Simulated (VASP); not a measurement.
# H in VASP: further runs, part 2 of 2

VASP 6.6.1.

**3. Relaxation of the atoms, PBE+D3(BJ)**

Contents of INCAR:

```
  PREC = Accurate
  ENCUT = 450
  EDIFF = 1E-7
  ISMEAR = -1
  SIGMA = 0.05
  LREAL = False
  LASPH = True
  NELM = 120
  ALGO = Normal
  ISIF = 2
  LWAVE = False
  LCHARG = False
  GGA = PE
  IVDW = 12
  IBRION = 2
  NSW = 35
  EDIFFG = -0.3
  GGA_COMPAT = False
  NELMIN = 4
```

Contents of KPOINTS:

```
regular mesh
0
Gamma
  1 1 1
```

Contents of POSCAR:

```
H
1.0
    6.8682850000      0.0000000000      0.0000000000
    0.0000000000      6.8682850000      0.0000000000
    0.0000000000      0.0000000000      6.8682850000
H
24
Direct
    0.0982056000      0.2445759000      0.7275164000
    0.0080595000      0.2371469000      0.6697410000
    0.6851966000      0.9584223000      0.3581590000
    0.6964363000      0.9618114000      0.2514740000
    0.0416125000      0.6108359000      0.1017671000
    0.1343890000      0.6262090000      0.0500399000
    0.1544420000      0.5023659000      0.4972000000
    0.2353088000      0.5615657000      0.5356118000
    0.5583206000      0.1747483000      0.1318046000
    0.6580390000      0.2080769000      0.1102419000
    0.3265267000      0.8910765000      0.9087549000
    0.2449982000      0.9404502000      0.8594107000
    0.5531581000      0.6323715000      0.2633926000
    0.6485004000      0.6632347000      0.3018219000
    0.8023295000      0.9366582000      0.6990545000
    0.8439544000      0.9296811000      0.6003722000
    0.4993115000      0.6678598000      0.6825819000
    0.4684302000      0.6650377000      0.5798303000
    0.3784975000      0.0056165000      0.3609146000
    0.4188787000      0.1019422000      0.3362121000
    0.7679105000      0.4045292000      0.4565720000
    0.8385602000      0.4019409000      0.5373274000
    0.4598017000      0.2475293000      0.6439538000
    0.4778871000      0.2580068000      0.5386797000
```

Potentials or basis: VASP PAW PBE potentials, release 64 (H).

Launch:

```sh
cat potpaw_PBE.64/H/POTCAR > POTCAR
mpirun -np 1 vasp_gam > vasp.out
```

OUTCAR:

```text
PREC = Accurate
   ENCUT = 450
   EDIFF = 1E-7
   ISMEAR = -1
   LREAL = False
   LASPH = True
   NELM = 120
   ISIF = 2
   GGA = PE
   IVDW = 12
   IBRION = 2
   NSW = 35
   EDIFFG = -0.3
   NELMIN = 4
 IVDW          = 12

 ion  position               nearest neighbor table
   1  0.098  0.245  0.728-   2 0.74
   2  0.008  0.237  0.670-   1 0.74
   3  0.685  0.958  0.358-   4 0.74
   4  0.696  0.962  0.251-   3 0.74
   5  0.042  0.611  0.102-   6 0.74
   6  0.134  0.626  0.050-   5 0.74
[... 16 lines left out ...]
  23  0.460  0.248  0.644-  24 0.74
  24  0.478  0.258  0.539-  23 0.74

  LATTYP: Found a simple cubic cell.
 ALAT       =     6.8682850000

  Lattice vectors:

 A1 = (   6.8682850000,   0.0000000000,   0.0000000000)
 A2 = (   0.0000000000,   6.8682850000,   0.0000000000)
 A3 = (   0.0000000000,   0.0000000000,   6.8682850000)

Analysis of symmetry for initial positions (statically):
=====================================================================
 Subroutine PRICEL returns:
 Original cell was already a primitive cell.

 Routine SETGRP: Setting up the symmetry group for a
 simple cubic supercell.

 Subroutine GETGRP returns: Found  1 space group operations
 (whereof  1 operations were pure point group operations)
 out of a pool of 48 trial point group operations.

The static configuration has the point symmetry C_1 .

Analysis of symmetry for dynamics (positions and initial velocities):
=====================================================================
 Subroutine PRICEL returns:
 Original cell was already a primitive cell.

 Routine SETGRP: Setting up the symmetry group for a
 simple cubic supercell.

 Subroutine GETGRP returns: Found  1 space group operations
 (whereof  1 operations were pure point group operations)
 out of a pool of 48 trial point group operations.

The dynamic configuration has the point symmetry C_1 .

 Subroutine INISYM returns: Found  1 space group operations
 (whereof  1 operations are pure point group operations),
 and found     1 'primitive' translations

[... 115 lines left out ...]
   LREAL  =      F    real-space projection
   EDIFFG = -.3E+00   stopping-criterion for IOM
   NSW    =     35    number of steps for IOM
   IBRION =      2    ionic relax: 0-MD 1-quasi-New 2-CG
   NFREE  =      1    steps in history (QN), initial steepest desc. (CG)
   ISIF   =      2    stress and relaxation
   ISYM   =      2    0-nonsym 1-usesym 2-fastsym
   POTIM  = 0.5000    time-step for ionic-motion
   TEBEG  =    0.0;   TEEND  =   0.0 temperature during run
   PSTRESS=    0.0 pullay stress
   NELECT =      24.0000    total number of electrons
   NUPDOWN=      -1.0000    fix difference up-down
   EMIN   =  10.00;   EMAX   =-10.00  energy-range for DOS
   EFERMI =   0.00;   METHOD = LEGACY
   ISMEAR =    -1;   SIGMA  =   0.05  broadening in eV -4-tet -1-fermi 0-gaus
   EFERMI_NEDOS =   21; number of points for ismear=-14 and -15
   IALGO  =     38    algorithm
   IMIX   =      4    mixing-type and parameters
     AMIX     =   0.40;   BMIX     =  1.00
     AMIX_MAG =   1.60;   BMIX_MAG =  1.00
  volume/ion in A,a.u.               =      13.50        91.10
  Fermi-wavevector in a.u.,A,eV,Ry     =   0.687538  1.299259  6.431596  0.472709
  Thomas-Fermi vector in A             =   1.768082
   LORBIT       =      0    0 simple, 1 ext, 2 COOP (PROOUT), +10 PAW based schemes
   GGA     = PE    functional components
   LHFCALC =     F    Hartree Fock is set to
   AEXX    =    0.0000 exact exchange contribution
   IVDW    =    12    specifies the selected vdW correction
   LEPSILON=     F    determine dielectric tensor
   LRPA    =     F    only Hartree local field effects (RPA)
 conjugate gradient relaxation of ions
 non-spin polarized calculation
  energy-cutoff  :      450.00
  volume of cell :      324.00
 maximum number of plane-waves:      3538
 NGX is ok and might be reduce to    48

--------------------------------------- Ionic step        1  -------------------------------------------

 number of electron      24.0000002 magnetization

 Free energy of the ion-electron system (eV)
  ---------------------------------------------------
  ext. energy  EPLUGINS =         0.00000000
  ---------------------------------------------------
  free energy    TOTEN  =       -80.35390121 eV

  energy without entropy =      -80.35390121  energy(sigma->0) =      -80.35390121

------------------------ aborting loop because EDIFF is reached ----------------------------------------

 Edisp (eV)   -0.41018

 E8    (eV) :    -0.0735
[... 487 lines left out ...]
--------------------------------------- Ionic step        9  -------------------------------------------

 number of electron      23.9999989 magnetization

 Free energy of the ion-electron system (eV)
  ---------------------------------------------------
  ext. energy  EPLUGINS =         0.00000000
  ---------------------------------------------------
  free energy    TOTEN  =       -80.90819876 eV

  energy without entropy =      -80.90819876  energy(sigma->0) =      -80.90819876

 E-fermi :  -6.9316     XC(G=0):  -4.8935

 val. band max:       -8.1607649333   @ k =   0.0000   0.0000   0.0000
 cond. band min:       0.4816080458   @ k =   0.0000   0.0000   0.0000
 fundamental gap:      8.6423729791
 Fermi energy:        -6.9315663426

 k-point     1 :       0.0000    0.0000    0.0000
  band No.  band energies     occupation
      1     -10.8204      2.00000
      2      -9.8167      2.00000
      3      -9.5254      2.00000
      4      -9.5088      2.00000
      5      -9.4030      2.00000
      6      -9.2121      2.00000
[... 16 lines left out ...]
     23       3.4182      0.00000
     24       3.4944      0.00000
 [bands above 24 left out]

------------------------ aborting loop because EDIFF is reached ----------------------------------------

 Edisp (eV)   -0.40561

 E8    (eV) :    -0.0724
[... 47 lines left out ...]
  FREE ENERGIE OF THE ION-ELECTRON SYSTEM (eV)
  ---------------------------------------------------
  free  energy   TOTEN  =       -81.3138044830 eV

  energy  without entropy=      -81.3138044829  energy(sigma->0) =      -81.31380448

 reached required accuracy - stopping structural energy minimisation
```

Wall time 2.3 min (1 thread of Intel Xeon (Emerald Rapids), shared host); peak memory 0.33 GiB.

Results:

```
Free energy                  : -81.3138 eV
Energy gained by relaxing    : 22.9 meV/atom
Ionic steps                  : 9
Pressure after relaxing      : 0.2 GPa
Largest force after relaxing : 0.177 eV/Å
Dispersion energy per atom   : -0.017 eV
```

Forces in eV/Å, atoms in the order of the input:
```
H    0.073  0.027  0.057
H   -0.030 -0.047  0.038
H   -0.007  0.046 -0.060
H    0.048  0.046 -0.090
H    0.076 -0.005 -0.050
H   -0.114 -0.019  0.042
H   -0.014  0.034 -0.047
H    0.007  0.029 -0.016
H   -0.066 -0.015 -0.029
H    0.077  0.054 -0.042
H   -0.024  0.045 -0.005
H    0.036 -0.011  0.029
H   -0.049 -0.059 -0.057
H   -0.062 -0.016 -0.063
H    0.030 -0.019  0.024
H    0.037 -0.029  0.171
H    0.013  0.006  0.010
H    0.032  0.020  0.044
H   -0.054 -0.075 -0.005
H   -0.030  0.026 -0.013
H   -0.031 -0.019 -0.058
H    0.067  0.006  0.043
H   -0.005 -0.014  0.000
H   -0.008 -0.011  0.077
```

The path:
```
step  energy change (eV)  largest force (eV/Å)  pressure (GPa)
   1              0.0000                0.6156            1.29
   2              0.0634                1.0299           -0.47
   3             -0.0403                0.3932            0.60
   4             -0.0851                0.3693            0.56
   5             -0.2017                0.3199            0.48
   6             -0.3701                0.3088            0.34
   7             -0.5336                0.4426            0.15
   8             -0.3766                2.1223            0.53
   9             -0.5497                0.1769            0.21
```

Final structure:
```yaml
crystal:
  lattice:
    - [6.86829, 0.00000, 0.00000]
    - [0.00000, 6.86829, 0.00000]
    - [0.00000, 0.00000, 6.86829]
  atoms:
    - { symbol: H, position: [0.10962, 0.24250, 0.73881] }
    - { symbol: H, position: [0.01630, 0.22232, 0.68651] }
    - { symbol: H, position: [0.72946, 0.94479, 0.36997] }
    - { symbol: H, position: [0.75244, 0.94848, 0.26378] }
    - { symbol: H, position: [0.03800, 0.60578, 0.10457] }
    - { symbol: H, position: [0.13038, 0.62437, 0.04855] }
    - { symbol: H, position: [0.13592, 0.50392, 0.47917] }
    - { symbol: H, position: [0.21571, 0.56104, 0.52668] }
    - { symbol: H, position: [0.55425, 0.21413, 0.08949] }
    - { symbol: H, position: [0.65760, 0.24603, 0.07638] }
    - { symbol: H, position: [0.32992, 0.89773, 0.91102] }
    - { symbol: H, position: [0.24522, 0.94395, 0.85956] }
    - { symbol: H, position: [0.54436, 0.60034, 0.24584] }
    - { symbol: H, position: [0.63657, 0.64279, 0.28560] }
    - { symbol: H, position: [0.80248, 0.93240, 0.70898] }
    - { symbol: H, position: [0.85022, 0.92220, 0.61131] }
    - { symbol: H, position: [0.51467, 0.67516, 0.69950] }
    - { symbol: H, position: [0.49229, 0.67685, 0.59288] }
    - { symbol: H, position: [0.33010, 0.98519, 0.35118] }
    - { symbol: H, position: [0.36080, 0.08647, 0.32574] }
    - { symbol: H, position: [0.76583, 0.40670, 0.45110] }
    - { symbol: H, position: [0.83972, 0.41016, 0.53098] }
    - { symbol: H, position: [0.46269, 0.26154, 0.67534] }
    - { symbol: H, position: [0.48421, 0.27686, 0.56946] }
```

Caveat: the k points lie up to 0.91 Å⁻¹ apart, too coarse for converged energies, forces and pressures; the relaxation stopped at a loose force limit of 0.3 eV/Å, so its end isn't a converged minimum.
